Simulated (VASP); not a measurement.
# Mg3SiN (Pm-3m) in VASP: further runs

Mg3SiN is run at these levels: PBE; tasks: relaxation of cell and atoms, single point.

All numbers are computed with VASP 6.6.1; they aren't measurements. Logs are shortened: lines on timing, memory, paths and dates and some standing lists are left out, and cuts for length are marked.

### Step 1. The cell of the first run

It takes space group Pm-3m (No. 221, cubic). Conventional cell: a = 4.245 Å, b = 4.245 Å, c = 4.245 Å, α = 90.00°, β = 90.00°, γ = 90.00°. Within 2.8 Å of Mg (site symmetry 4/mmm) lie 2 N at 2.12 Å. Within 4.0 Å of Si (site symmetry m-3m) lie 12 Mg at 3.00 Å and 8 N at 3.68 Å. N (site symmetry m-3m) has 6 Mg at 2.12 Å within 2.8 Å.

The cell was generated, and may not be a known phase.

### Step 2. Relaxation of cell and atoms, PBE

File INCAR:

```
SYSTEM = Mg3SiN
ALGO     = Normal         ! electronic algorithm
EDIFF    = 1E-7           ! SCF threshold, eV
EDIFFG   = -0.01          ! ionic threshold
ENCUT    = 600            ! plane-wave cutoff, eV
GGA      = PE             ! functional
GGA_COMPAT= .FALSE.      
IBRION   = 2              ! ionic algorithm
ISIF     = 3              ! what is computed and relaxed
ISMEAR   = 0              ! smearing method
LASPH    = .TRUE.         ! aspherical terms in the spheres
LCHARG   = .FALSE.        ! write CHGCAR
LREAL    = .FALSE.        ! projectors in reciprocal space
LWAVE    = .FALSE.        ! write WAVECAR
NELM     = 120            ! most SCF steps
NELMIN   = 4            
NSW      = 100            ! ionic steps
PREC     = Accurate       ! precision mode
SIGMA    = 0.1            ! smearing width, eV
```

File KPOINTS:

```
k-points
0
G
  10 10 10
  0 0 0
```

File POSCAR:

```
Mg3SiN
1.0
    4.2454373619      0.0000000000      0.0000000000
    0.0000000000      4.2454373619      0.0000000000
    0.0000000000      0.0000000000      4.2454373619
Mg Si N
3 1 1
Direct
    0.5000000000      0.0000000000      0.5000000000
    0.5000000000      0.5000000000      0.0000000000
    0.0000000000      0.5000000000      0.5000000000
    0.0000000000      0.0000000000      0.0000000000
    0.5000000000      0.5000000000      0.5000000000
```

Potentials or basis: VASP PAW PBE potentials, release 64 (Mg, Si, N).

The run is started by

```console
> cat potpaw_PBE.64/Mg/POTCAR potpaw_PBE.64/Si/POTCAR potpaw_PBE.64/N/POTCAR > POTCAR
> mpirun -np 1 vasp_std > vasp.out
```

OUTCAR:

```text
SYSTEM = Mg3SiN
   EDIFF = 1E-7
   EDIFFG = -0.01
   ENCUT = 600
   GGA = PE
   IBRION = 2
   ISIF = 3
   ISMEAR = 0
   LASPH = .TRUE.
   LREAL = .FALSE.
   NELM = 120
   NELMIN = 4
   NSW = 100
   PREC = Accurate

 ion  position               nearest neighbor table
   1  0.500  0.000  0.500-   5 2.12   5 2.12   4 3.00   2 3.00   2 3.00   4 3.00   2 3.00   3 3.00
                             3 3.00   2 3.00   3 3.00   4 3.00   4 3.00   3 3.00
   2  0.500  0.500  0.000-   5 2.12   5 2.12   4 3.00   1 3.00   1 3.00   3 3.00   3 3.00   1 3.00
                             4 3.00   1 3.00   3 3.00   4 3.00   3 3.00   4 3.00
   3  0.000  0.500  0.500-   5 2.12   5 2.12   4 3.00   1 3.00   2 3.00   4 3.00   1 3.00   4 3.00
                             4 3.00   1 3.00   2 3.00   2 3.00   2 3.00   1 3.00
   4  0.000  0.000  0.000-   1 3.00   2 3.00   3 3.00   1 3.00   3 3.00   2 3.00   3 3.00   3 3.00
                             1 3.00   2 3.00   1 3.00   2 3.00
   5  0.500  0.500  0.500-   1 2.12   2 2.12   3 2.12   2 2.12   1 2.12   3 2.12

  LATTYP: Found a simple cubic cell.
 ALAT       =     4.2454373619

  Lattice vectors:

 A1 = (   4.2454373619,   0.0000000000,   0.0000000000)
 A2 = (   0.0000000000,   4.2454373619,   0.0000000000)
 A3 = (   0.0000000000,   0.0000000000,   4.2454373619)

Analysis of symmetry for initial positions (statically):
=====================================================================
 Subroutine PRICEL returns:
 Original cell was already a primitive cell.

 Routine SETGRP: Setting up the symmetry group for a
 simple cubic supercell.

 Subroutine GETGRP returns: Found 48 space group operations
 (whereof 48 operations were pure point group operations)
 out of a pool of 48 trial point group operations.

The static configuration has the point symmetry O_h .

Analysis of symmetry for dynamics (positions and initial velocities):
=====================================================================
 Subroutine PRICEL returns:
 Original cell was already a primitive cell.

 Routine SETGRP: Setting up the symmetry group for a
 simple cubic supercell.

 Subroutine GETGRP returns: Found 48 space group operations
 (whereof 48 operations were pure point group operations)
 out of a pool of 48 trial point group operations.

The dynamic configuration has the point symmetry O_h .

 Subroutine INISYM returns: Found 48 space group operations
 (whereof 48 operations are pure point group operations),
 and found     1 'primitive' translations

----------------------------------------------------------------------------------------
[... 116 lines left out ...]
   IALGO  =     38    algorithm
   IMIX   =      4    mixing-type and parameters
     AMIX     =   0.40;   BMIX     =  1.00
     AMIX_MAG =   1.60;   BMIX_MAG =  1.00
  volume/ion in A,a.u.               =      15.30       103.27
  Fermi-wavevector in a.u.,A,eV,Ry     =   0.951005  1.797139 12.305253  0.904411
  Thomas-Fermi vector in A             =   2.079435
   LORBIT       =      0    0 simple, 1 ext, 2 COOP (PROOUT), +10 PAW based schemes
   GGA     = PE    functional components
   LHFCALC =     F    Hartree Fock is set to
   AEXX    =    0.0000 exact exchange contribution
   IVDW    =     0    specifies the selected vdW correction
   LEPSILON=     F    determine dielectric tensor
   LRPA    =     F    only Hartree local field effects (RPA)
 conjugate gradient relaxation of ions
 non-spin polarized calculation
 Gauss-broadening in eV      SIGMA  =   0.10
  energy-cutoff  :      600.00
  volume of cell :       76.52
 maximum number of plane-waves:      2578
 NGX is ok and might be reduce to    36
   NGX = 17   NGY = 17   NGZ = 17

 number of electron      15.0000001 magnetization

 Free energy of the ion-electron system (eV)
  ---------------------------------------------------
  ext. energy  EPLUGINS =         0.00000000
  ---------------------------------------------------
  free energy    TOTEN  =       -20.03884546 eV

  energy without entropy =      -20.01902171  energy(sigma->0) =      -20.02893358

 E-fermi :   4.4773     XC(G=0):  -9.7881

 val. band max:        4.4595414369   @ k =   0.4000   0.3000   0.1000
 cond. band min:       4.4926964058   @ k =   0.5000   0.2000   0.0000
 fundamental gap:      0.0331549689
 Fermi energy:         4.4772969304

 k-point     1 :       0.0000    0.0000    0.0000
  band No.  band energies     occupation
      1      -9.4123      2.00000
      2      -3.4609      2.00000
      3       1.0184      2.00000
      4       1.0184      2.00000
      5       1.0184      2.00000
      6       5.1430      0.00000
      7       5.1430      0.00000
      8       5.1430      0.00000
      9       5.7937      0.00000
     10       5.7937      0.00000
     11       7.5094      0.00000
[... 309 lines left out ...]
 k-point    24 :       0.3000    0.1000    0.1000
  band No.  band energies     occupation
      1      -9.2405      2.00000
      2      -3.4133      2.00000
      3       0.3774      2.00000
      4       1.1218      2.00000
      5       1.6617      2.00000
      6       2.5436      2.00000
      7       4.1104      2.00000
      8       4.5502      0.30238
      9       7.2144      0.00000
     10       8.1858      0.00000
     11       9.1876      0.00000

 [... further k-points ...]

------------------------ aborting loop because EDIFF is reached ----------------------------------------

  FORCE on cell =-STRESS in cart. coord.  units (eV):
  Direction    XX          YY          ZZ          XY          YZ          ZX
  --------------------------------------------------------------------------------------
  -------------------------------------------------------------------------------------
  Total        0.0118157      0.0118157      0.0118157      0.0000000      0.0000000     -0.0000000
  in kB        0.2474021      0.2474021      0.2474021      0.0000000      0.0000000     -0.0000000
  external PRESSURE =       0.2474021 kB  Pullay stress =       0.0000000 kB

 VOLUME and BASIS-vectors are now :
 -----------------------------------------------------------------------------
  energy-cutoff  :      600.00
  volume of cell :       76.52
      direct lattice vectors                 reciprocal lattice vectors
     4.245437362  0.000000000  0.000000000     0.235546992  0.000000000  0.000000000
     0.000000000  4.245437362  0.000000000     0.000000000  0.235546992  0.000000000
     0.000000000  0.000000000  4.245437362     0.000000000  0.000000000  0.235546992

 POSITION                                       TOTAL-FORCE (eV/Angst)
 -----------------------------------------------------------------------------------
      2.12272      0.00000      2.12272         0.000000      0.000000      0.000000
      2.12272      2.12272      0.00000         0.000000      0.000000      0.000000
      0.00000      2.12272      2.12272         0.000000      0.000000      0.000000
      0.00000      0.00000      0.00000         0.000000      0.000000      0.000000
      2.12272      2.12272      2.12272         0.000000      0.000000      0.000000
 -----------------------------------------------------------------------------------
    total drift:                                0.000000      0.000000      0.000000

  FREE ENERGIE OF THE ION-ELECTRON SYSTEM (eV)
  ---------------------------------------------------
  free  energy   TOTEN  =       -20.0388454572 eV

  energy  without entropy=      -20.0190217107  energy(sigma->0) =      -20.02893358

 reached required accuracy - stopping structural energy minimisation
```

OSZICAR:

```text
N       E                     dE             d eps       ncg     rms          rms(c)
DAV:   1     0.443560793726E+02    0.44356E+02   -0.61161E+03  1232   0.117E+03
DAV:   2    -0.185563028304E+02   -0.62912E+02   -0.59117E+02  1832   0.174E+02
DAV:   3    -0.237552873233E+02   -0.51990E+01   -0.51513E+01  1496   0.574E+01
DAV:   4    -0.238355750346E+02   -0.80288E-01   -0.80102E-01  1403   0.773E+00
DAV:   5    -0.238364532392E+02   -0.87820E-03   -0.87804E-03  1448   0.830E-01    0.102E+01
DAV:   6    -0.203283677550E+02    0.35081E+01   -0.23903E+01  1437   0.400E+01    0.505E+00
DAV:   7    -0.200963123212E+02    0.23206E+00   -0.18410E+00  1268   0.991E+00    0.229E+00
DAV:   8    -0.200401020222E+02    0.56210E-01   -0.27378E-01  1301   0.484E+00    0.425E-01
DAV:   9    -0.200390681069E+02    0.10339E-02   -0.80448E-03  1465   0.777E-01    0.252E-01
DAV:  10    -0.200389066181E+02    0.16149E-03   -0.20464E-03  1373   0.461E-01    0.845E-02
DAV:  11    -0.200388623875E+02    0.44231E-04   -0.62084E-04  1385   0.195E-01    0.332E-02
DAV:  12    -0.200388490613E+02    0.13326E-04   -0.68271E-05  1364   0.760E-02    0.182E-02
DAV:  13    -0.200388485832E+02    0.47807E-06   -0.90483E-05  1391   0.663E-02    0.101E-02
DAV:  14    -0.200388453908E+02    0.31924E-05   -0.24324E-05  1480   0.361E-02    0.212E-03
DAV:  15    -0.200388454330E+02   -0.42273E-07   -0.14105E-06  1322   0.111E-02    0.680E-04
DAV:  16    -0.200388454572E+02   -0.24117E-07   -0.98929E-08   748   0.303E-03
   1 F= -.20038845E+02 E0= -.20028934E+02  d E =-.200388E+02
```

CONTCAR:

```text
Mg3SiN
   1.00000000000000
     4.2454373618999997    0.0000000000000000    0.0000000000000000
     0.0000000000000000    4.2454373618999997    0.0000000000000000
     0.0000000000000000    0.0000000000000000    4.2454373618999997
  Mg              Si              N
     3     1     1
Direct
     0.5000000000000000    0.0000000000000000    0.5000000000000000
     0.5000000000000000    0.5000000000000000    0.0000000000000000
     0.0000000000000000    0.5000000000000000    0.5000000000000000
     0.0000000000000000    0.0000000000000000    0.0000000000000000
     0.5000000000000000    0.5000000000000000    0.5000000000000000

  0.00000000E+00  0.00000000E+00  0.00000000E+00
  0.00000000E+00  0.00000000E+00  0.00000000E+00
  0.00000000E+00  0.00000000E+00  0.00000000E+00
  0.00000000E+00  0.00000000E+00  0.00000000E+00
  0.00000000E+00  0.00000000E+00  0.00000000E+00
```

Wall time 59 s (1 thread of Intel Xeon 8481C, shared host); peak memory 0.25 GiB.

What came out:

* Free energy: -20.0388 eV
* Pressure after relaxing: 0.0 GPa
* Band gap on the k mesh: zero (an odd number of electrons rules out a gap without spin polarisation)

Final structure:
```xyz
5
Lattice="4.2454 0.0000 0.0000 0.0000 4.2454 0.0000 0.0000 0.0000 4.2454" Properties=species:S:1:pos:R:3 pbc="T T T"
Mg    2.1227    0.0000    2.1227
Mg    2.1227    2.1227    0.0000
Mg    0.0000    2.1227    2.1227
Si    0.0000    0.0000    0.0000
N     2.1227    2.1227    2.1227
```

Caveat: the relaxation stopped at its first step, so nothing moved.

### Step 3. Single point, PBE

File INCAR:

```
  PREC = Accurate
  ENCUT = 600
  EDIFF = 1E-6
  ISMEAR = 0
  SIGMA = 0.1
  LREAL = F
  LASPH = T
  NELM = 120
  ALGO = Normal
  ISIF = 2
  LWAVE = F
  LCHARG = F
  GGA = PE
  NBANDS = 16
  GGA_COMPAT = F
```

File KPOINTS:

```
regular mesh
0
Gamma
  4 4 4
```

POSCAR is that of step 2.

Potentials or basis: VASP PAW PBE potentials, release 64 (Mg, Si, N).

The run is started by

```console
> cat potpaw_PBE.64/Mg/POTCAR potpaw_PBE.64/Si/POTCAR potpaw_PBE.64/N/POTCAR > POTCAR
> mpirun -np 1 vasp_std > vasp.out
```

It took 12 s on 1 thread of Intel Xeon 8481C, shared host; peak memory 0.21 GiB.

The run converged. Its results:

| Property | Result |
| --- | --- |
| Free energy | -20.0710 eV |
| Pressure | -0.2 GPa |
| Band gap on the k mesh | zero (an odd number of electrons rules out a gap without spin polarisation) |

Levels at points of the mesh, in eV from the Fermi level:
```csv
k point,band 5,band 6,band 7,band 8,band 9,band 10,band 11,band 12
"(0.00, 0.00, 0.00)",-3.56,0.53,0.53,0.53,1.16,1.16,2.89,6.31
"(0.50, 0.00, 0.00)",-3.10,-2.89,-0.35,-0.35,2.20,4.22,4.99,5.24
"(0.50, 0.50, 0.00)",-2.90,-0.76,-0.76,0.42,1.09,2.79,3.56,3.56
"(0.50, 0.50, 0.50)",-4.17,-2.97,-2.97,-2.97,3.66,3.66,3.66,7.11
```

Caveat: the k points lie up to 0.37 Å⁻¹ apart, too coarse for converged energies and pressures of a metal.

The gap in the log of VASP goes by the Fermi energy; the results here count the filled bands.